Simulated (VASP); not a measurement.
# Si (a cell with a defect) in VASP: single point with PBEsol

Aim: the single point of Si (a cell with a defect) with PBEsol.

All numbers are computed with VASP 6.6.1; they aren't measurements. Logs are shortened: lines on timing, memory, paths and dates and some standing lists are left out, and cuts for length are marked.

### 1 The cell of the first run

The cell holds a defect, 17 atoms: a = 7.679 Å, b = 7.679 Å, c = 7.679 Å, α = 60.00°, β = 60.00°, γ = 60.00°.

### 2 Single point, PBEsol

The input, INCAR:

```
SYSTEM = Si
PREC     = Accurate       ! precision mode
ENCUT    = 400            ! plane-wave cutoff, eV
EDIFF    = 1E-6           ! SCF threshold, eV
ISMEAR   = -1             ! smearing method
SIGMA    = 0.02           ! smearing width, eV
LREAL    = .False.        ! projectors in reciprocal space
LASPH    = .True.         ! aspherical terms in the spheres
NELM     = 120            ! most SCF steps
ALGO     = Normal         ! electronic algorithm
ISIF     = 2              ! what is computed and relaxed
LWAVE    = .False.        ! write WAVECAR
LCHARG   = .False.        ! write CHGCAR
GGA      = PS             ! functional
NBANDS   = 48             ! bands
GGA_COMPAT= .False.
```

The input, KPOINTS:

```
regular mesh
0
Gamma
  2 2 2
  0 0 0
```

The input, POSCAR:

```
Si
1.0
    0.0000000000      5.4300000000      5.4300000000
    5.4300000000      0.0000000000      5.4300000000
    5.4300000000      5.4300000000      0.0000000000
Si
17
Direct
   -0.0030916206     -0.0021853591     -0.0084951197
    0.0863930018      0.1402298343      0.1326889503
   -0.0019616022     -0.0020569982      0.5056221915
    0.1343166667      0.1199188766      0.6194540516
   -0.0030859116      0.5133203499     -0.0084971455
    0.1338521179      0.6257966851      0.1141040516
    0.0247959484      0.4934992634      0.4877545120
    0.1343220994      0.6258567219      0.6194539595
    0.4574058932      0.0168294659      0.0084865562
    0.6181481584      0.1194323204      0.1129781768
    0.5061951197     -0.0112225599      0.4988669429
    0.6193210866      0.1195501842      0.6411227440
    0.5056883978      0.5055500921     -0.0172348066
    0.6181635359      0.6489736648      0.1129791897
    0.5061990792      0.5057044199      0.4988626151
    0.6511770718      0.6181221915      0.6121282689
    0.6964364641      0.2702149171      0.2626841621
```

Potentials or basis: VASP PAW PBE potentials, release 64 (Si).

Started as:

```sh
$ cat potpaw_PBE.64/Si/POTCAR > POTCAR
$ mpirun -np 1 vasp_std > vasp.out
```

OUTCAR:

```text
SYSTEM = Si
   PREC = Accurate
   ENCUT = 400
   EDIFF = 1E-6
   ISMEAR = -1
   LREAL = .False.
   LASPH = .True.
   NELM = 120
   ISIF = 2
   GGA = PS

 ion  position               nearest neighbor table
   1  0.997  0.998  0.992-   6 2.33   4 2.33   2 2.35  10 2.38  17 2.96
   2  0.086  0.140  0.133-   9 2.33   3 2.35   1 2.35   5 2.35  17 2.45
   3  0.998  0.998  0.506-   4 2.33   8 2.33   2 2.35  12 2.38  17 2.97
   4  0.134  0.120  0.619-  11 2.33   3 2.33   1 2.33   7 2.34
   5  0.997  0.513  0.992-   6 2.33   8 2.33   2 2.35  14 2.38  17 2.96
   6  0.134  0.626  0.114-  13 2.33   5 2.33   1 2.33   7 2.35
   7  0.025  0.493  0.488-  16 2.34   4 2.34   8 2.34   6 2.35
   8  0.134  0.626  0.619-  15 2.33   3 2.33   5 2.33   7 2.34
   9  0.457  0.017  0.008-  12 2.32  10 2.32  14 2.32   2 2.33
  10  0.618  0.119  0.113-   9 2.32   1 2.38  17 2.40  11 2.42  13 2.42
  11  0.506  0.989  0.499-  16 2.33   4 2.33  10 2.42  12 2.42  17 2.59
  12  0.619  0.120  0.641-   9 2.32   3 2.38  17 2.40  15 2.42  11 2.42
  13  0.506  0.506  0.983-  16 2.33   6 2.33  14 2.42  10 2.42  17 2.58
  14  0.618  0.649  0.113-   9 2.32   5 2.38  17 2.40  15 2.42  13 2.42
  15  0.506  0.506  0.499-  16 2.33   8 2.33  14 2.42  12 2.42  17 2.58
  16  0.651  0.618  0.612-  11 2.33  15 2.33  13 2.33   7 2.34
  17  0.696  0.270  0.263-  12 2.40  14 2.40  10 2.40   2 2.45  13 2.58  15 2.58  11 2.59   1 2.96
                             5 2.96   3 2.97

  LATTYP: Found a face centered cubic cell.
 ALAT       =    10.8600000000

  Lattice vectors:

 A1 = (   0.0000000000,   5.4300000000,   5.4300000000)
 A2 = (   5.4300000000,   0.0000000000,   5.4300000000)
 A3 = (   5.4300000000,   5.4300000000,   0.0000000000)

Analysis of symmetry for initial positions (statically):
=====================================================================
 Subroutine PRICEL returns:
 Original cell was already a primitive cell.

 Routine SETGRP: Setting up the symmetry group for a
 face centered cubic supercell.

 Subroutine GETGRP returns: Found  1 space group operations
 (whereof  1 operations were pure point group operations)
 out of a pool of 48 trial point group operations.

The static configuration has the point symmetry C_1 .

Analysis of symmetry for dynamics (positions and initial velocities):
=====================================================================
 Subroutine PRICEL returns:
 Original cell was already a primitive cell.

 Routine SETGRP: Setting up the symmetry group for a
 face centered cubic supercell.

 Subroutine GETGRP returns: Found  1 space group operations
 (whereof  1 operations were pure point group operations)
 out of a pool of 48 trial point group operations.

The dynamic configuration has the point symmetry C_1 .

 Subroutine INISYM returns: Found  1 space group operations
 (whereof  1 operations are pure point group operations),
 and found     1 'primitive' translations

----------------------------------------------------------------------------------------

                                     Primitive cell

  volume of cell :     320.2060

  direct lattice vectors                    reciprocal lattice vectors
     0.000000000  5.430000000  5.430000000    -0.092081031  0.092081031  0.092081031
     5.430000000  0.000000000  5.430000000     0.092081031 -0.092081031  0.092081031
     5.430000000  5.430000000  0.000000000     0.092081031  0.092081031 -0.092081031

  length of vectors
     7.679179644  7.679179644  7.679179644     0.159489025  0.159489025  0.159489025

  position of ions in fractional coordinates (direct lattice)
     0.996908379  0.997814641  0.991504880
     0.086393002  0.140229834  0.132688950
     0.998038398  0.997943002  0.505622192
     0.134316667  0.119918877  0.619454052
     0.996914088  0.513320350  0.991502854
     0.133852118  0.625796685  0.114104052
[... 9 lines left out ...]
     0.651177072  0.618122191  0.612128269
     0.696436464  0.270214917  0.262684162

  ion indices of the primitive-cell ions
   primitive index   ion index
                 1           1
                 2           2
                 3           3
                 4           4
                 5           5
                 6           6
[... 9 lines left out ...]
                16          16
                17          17

----------------------------------------------------------------------------------------

 KPOINTS: regular mesh

Automatic generation of k-mesh.
 Grid dimensions read from file:
 generate k-points for:    2    2    2

 Generating k-lattice:

  Cartesian coordinates                     Fractional coordinates (reciprocal lattice)
    -0.046040516  0.046040516  0.046040516     0.500000000  0.000000000  0.000000000
     0.046040516 -0.046040516  0.046040516     0.000000000  0.500000000  0.000000000
     0.046040516  0.046040516 -0.046040516     0.000000000  0.000000000  0.500000000

  Length of vectors
     0.079744512  0.079744512  0.079744512

  Shift w.r.t. Gamma in fractional coordinates (k-lattice)
     0.000000000  0.000000000  0.000000000

 Subroutine IBZKPT returns following result:
 ===========================================

 Found      8 irreducible k-points:

 Following reciprocal coordinates:
            Coordinates               Weight
  0.000000  0.000000  0.000000      1.000000
  0.500000  0.000000  0.000000      1.000000
  0.000000  0.500000  0.000000      1.000000
  0.000000  0.000000  0.500000      1.000000
  0.500000  0.500000  0.500000      1.000000
  0.500000  0.500000  0.000000      1.000000
  0.000000  0.500000  0.500000      1.000000
  0.500000  0.000000  0.500000      1.000000
   k-points           NKPTS =      8   k-points in BZ     NKDIM =      8   number of bands    NBANDS=     48
   number of dos      NEDOS =    301   number of ions     NIONS =     17
   total plane-waves  NPLWV = 125000
   dimension x,y,z NGX =    50 NGY =   50 NGZ =   50
   dimension x,y,z NGXF=   100 NGYF=  100 NGZF=  100
   ions per type =              17
   NGX,Y,Z   is equivalent  to a cutoff of  10.82, 10.82, 10.82 a.u.
   NGXF,Y,Z  is equivalent  to a cutoff of  21.65, 21.65, 21.65 a.u.
 SYSTEM =  Si
   PREC   = accura    normal or accurate (medium, high low for compatibility)
   ISTART =      0    job   : 0-new  1-cont  2-samecut
   ICHARG =      2    charge: 1-file 2-atom 10-const
   ISPIN  =      1    spin polarized calculation?
   LNONCOLLINEAR =      F non collinear calculations
   LSORBIT =      F    spin-orbit coupling
   LASPH  =      T    aspherical Exc in radial PAW
   ENCUT  =  400.0 eV  29.40 Ry    5.42 a.u.  12.52 12.52 12.52*2*pi/ulx,y,z
   NELM   =    120;   NELMIN=  2; NELMDL= -5     # of ELM steps
   EDIFF  = 0.1E-05   stopping-criterion for ELM
   LREAL  =      F    real-space projection
   EDIFFG = 0.1E-04   stopping-criterion for IOM
   NSW    =      0    number of steps for IOM
   IBRION =     -1    ionic relax: 0-MD 1-quasi-New 2-CG
   NFREE  =      0    steps in history (QN), initial steepest desc. (CG)
   ISIF   =      2    stress and relaxation
   ISYM   =      2    0-nonsym 1-usesym 2-fastsym
   POTIM  = 0.5000    time-step for ionic-motion
   TEBEG  =    0.0;   TEEND  =   0.0 temperature during run
   PSTRESS=    0.0 pullay stress
   NELECT =      68.0000    total number of electrons
   NUPDOWN=      -1.0000    fix difference up-down
   EMIN   =  10.00;   EMAX   =-10.00  energy-range for DOS
   EFERMI =   0.00;   METHOD = LEGACY
   ISMEAR =    -1;   SIGMA  =   0.02  broadening in eV -4-tet -1-fermi 0-gaus
   EFERMI_NEDOS =   21; number of points for ismear=-14 and -15
   IALGO  =     38    algorithm
   IMIX   =      4    mixing-type and parameters
     AMIX     =   0.40;   BMIX     =  1.00
     AMIX_MAG =   1.60;   BMIX_MAG =  1.00
  volume/ion in A,a.u.               =      18.84       127.11
  Fermi-wavevector in a.u.,A,eV,Ry     =   0.976715  1.845724 12.979587  0.953973
  Thomas-Fermi vector in A             =   2.107356
   LORBIT       =      0    0 simple, 1 ext, 2 COOP (PROOUT), +10 PAW based schemes
   GGA     = PS    functional components
   LHFCALC =     F    Hartree Fock is set to
   AEXX    =    0.0000 exact exchange contribution
   IVDW    =     0    specifies the selected vdW correction
   LEPSILON=     F    determine dielectric tensor
   LRPA    =     F    only Hartree local field effects (RPA)
 non-spin polarized calculation
  energy-cutoff  :      400.00
  volume of cell :      320.21
 maximum number of plane-waves:      5817
   NGX = 25   NGY = 25   NGZ = 25

 number of electron      68.0000001 magnetization

 Free energy of the ion-electron system (eV)
  ---------------------------------------------------
  ext. energy  EPLUGINS =         0.00000000
  ---------------------------------------------------
  free energy    TOTEN  =       -93.80132727 eV

  energy without entropy =      -93.79057165  energy(sigma->0) =      -93.79594946

 E-fermi :   6.7666     XC(G=0):  -9.8133

 val. band max:        6.6426534518   @ k =   0.0000   0.0000   0.0000
 cond. band min:       6.7813050495   @ k =   0.5000   0.5000   0.0000
 fundamental gap:      0.1386515977
 Fermi energy:         6.7665774876

 k-point     1 :       0.0000    0.0000    0.0000
  band No.  band energies     occupation
      1      -6.3639      2.00000
      2      -3.8701      2.00000
      3      -3.6832      2.00000
      4      -3.6827      2.00000
      5      -3.5758      2.00000
      6      -2.8154      2.00000
[... 38 lines left out ...]
     45       8.1242      0.00000
     46       8.8397      0.00000

 k-point     2 :       0.5000    0.0000    0.0000
  band No.  band energies     occupation
      1      -5.9761      2.00000
      2      -4.9637      2.00000
      3      -3.5734      2.00000
      4      -3.4864      2.00000
      5      -3.4848      2.00000
      6      -3.0202      2.00000
[... 38 lines left out ...]
     45       9.7648      0.00000
     46       9.9026      0.00000

 k-point     3 :       0.0000    0.5000    0.0000
  band No.  band energies     occupation
      1      -5.9447      2.00000
      2      -5.0309      2.00000
      3      -3.6470      2.00000
      4      -3.5030      2.00000
      5      -3.3677      2.00000
      6      -3.0191      2.00000
[... 38 lines left out ...]
     45       9.6814      0.00000
     46       9.7797      0.00000

 k-point     4 :       0.0000    0.0000    0.5000
  band No.  band energies     occupation
      1      -5.9450      2.00000
      2      -5.0301      2.00000
      3      -3.6462      2.00000
      4      -3.5041      2.00000
      5      -3.3696      2.00000
      6      -3.0196      2.00000
[... 38 lines left out ...]
     45       9.6836      0.00000
     46       9.7862      0.00000

 k-point     5 :       0.5000    0.5000    0.5000
  band No.  band energies     occupation
      1      -5.9447      2.00000
      2      -5.0308      2.00000
      3      -3.6470      2.00000
      4      -3.5031      2.00000
      5      -3.3677      2.00000
      6      -3.0191      2.00000
[... 38 lines left out ...]
     45       9.6815      0.00000
     46       9.7797      0.00000

 k-point     6 :       0.5000    0.5000    0.0000
  band No.  band energies     occupation
      1      -5.8169      2.00000
      2      -4.7755      2.00000
      3      -4.0602      2.00000
      4      -3.9360      2.00000
      5      -3.8967      2.00000
      6      -3.6845      2.00000
[... 38 lines left out ...]
     45      10.0381      0.00000
     46      10.2381      0.00000

 k-point     7 :       0.0000    0.5000    0.5000
  band No.  band energies     occupation
      1      -5.8169      2.00000
      2      -4.7755      2.00000
      3      -4.0602      2.00000
      4      -3.9360      2.00000
      5      -3.8967      2.00000
      6      -3.6845      2.00000
[... 38 lines left out ...]
     45      10.0381      0.00000
     46      10.2381      0.00000

 k-point     8 :       0.5000    0.0000    0.5000
  band No.  band energies     occupation
      1      -5.8169      2.00000
      2      -4.7758      2.00000
      3      -4.0608      2.00000
      4      -3.9361      2.00000
      5      -3.8954      2.00000
      6      -3.6848      2.00000
[... 38 lines left out ...]
     45      10.0391      0.00000
     46      10.2348      0.00000
 [bands above 46 left out]

------------------------ aborting loop because EDIFF is reached ----------------------------------------

  FORCE on cell =-STRESS in cart. coord.  units (eV):
  Direction    XX          YY          ZZ          XY          YZ          ZX
  --------------------------------------------------------------------------------------
  -------------------------------------------------------------------------------------
  Total        6.2334879      6.2585966      6.2331415      0.4804254     -0.4795031      0.4241692
  in kB       31.1897732     31.3154067     31.1880400      2.4038481     -2.3992336      2.1223659
  external PRESSURE =      31.2310733 kB  Pullay stress =       0.0000000 kB

 VOLUME and BASIS-vectors are now :
 -----------------------------------------------------------------------------
  energy-cutoff  :      400.00
  volume of cell :      320.21
      direct lattice vectors                 reciprocal lattice vectors
     0.000000000  5.430000000  5.430000000    -0.092081031  0.092081031  0.092081031
     5.430000000  0.000000000  5.430000000     0.092081031 -0.092081031  0.092081031
     5.430000000  5.430000000  0.000000000     0.092081031  0.092081031 -0.092081031

 POSITION                                       TOTAL-FORCE (eV/Angst)
 -----------------------------------------------------------------------------------
     10.80201     10.79708     10.83135         0.031925      0.012583      0.018620
      1.48195      1.18961      1.23056        -0.085266      0.088151      0.085775
      8.16436      8.16488     10.83818        -0.010965     -0.033891      0.010926
      4.01480      4.09298      1.38050         0.027420     -0.029353     -0.032524
      8.17119     10.79710      8.20057        -0.019161      0.013047     -0.032117
      4.01766      1.34640      4.12489         0.031775     -0.028765     -0.031582
[... 9 lines left out ...]
      6.68026      6.85975      6.89229         0.049508     -0.050008     -0.049813
      2.89364      5.20803      5.24892        -0.148862      0.149664      0.148129
 -----------------------------------------------------------------------------------
    total drift:                               -0.000147     -0.000058      0.000183

  FREE ENERGIE OF THE ION-ELECTRON SYSTEM (eV)
  ---------------------------------------------------
  free  energy   TOTEN  =       -93.8013272670 eV

  energy  without entropy=      -93.7905716470  energy(sigma->0) =      -93.79594946
```

Wall time 1.7 min (1 thread of Intel Xeon 8481C, shared host); peak memory 0.34 GiB.

Results:

```yaml
Free_energy: -93.8013 eV
Pressure: 3.1 GPa
Largest_force: 0.258 eV/Å
Band_gap_on_the_k_mesh: zero (bands 34 and 35 overlap by 0.14 eV)
```

Forces on the atoms (eV/Å):
```
Si   0.032  0.013  0.019
Si  -0.085  0.088  0.086
Si  -0.011 -0.034  0.011
Si   0.027 -0.029 -0.033
Si  -0.019  0.013 -0.032
Si   0.032 -0.029 -0.032
Si   0.037 -0.045 -0.036
Si   0.032 -0.030 -0.028
Si  -0.070  0.083  0.069
Si   0.084  0.021  0.019
Si   0.028 -0.022 -0.029
Si  -0.018 -0.087  0.018
Si   0.019 -0.041 -0.019
Si  -0.017  0.020 -0.083
Si   0.029 -0.021 -0.028
Si   0.050 -0.050 -0.050
Si  -0.149  0.150  0.148
```

Caveat: the k points lie up to 0.50 Å⁻¹ apart; the PAW data sets were made with another functional, which shifts forces and pressure a little.

The gap in the log of VASP goes by the Fermi energy; the results here count the filled bands.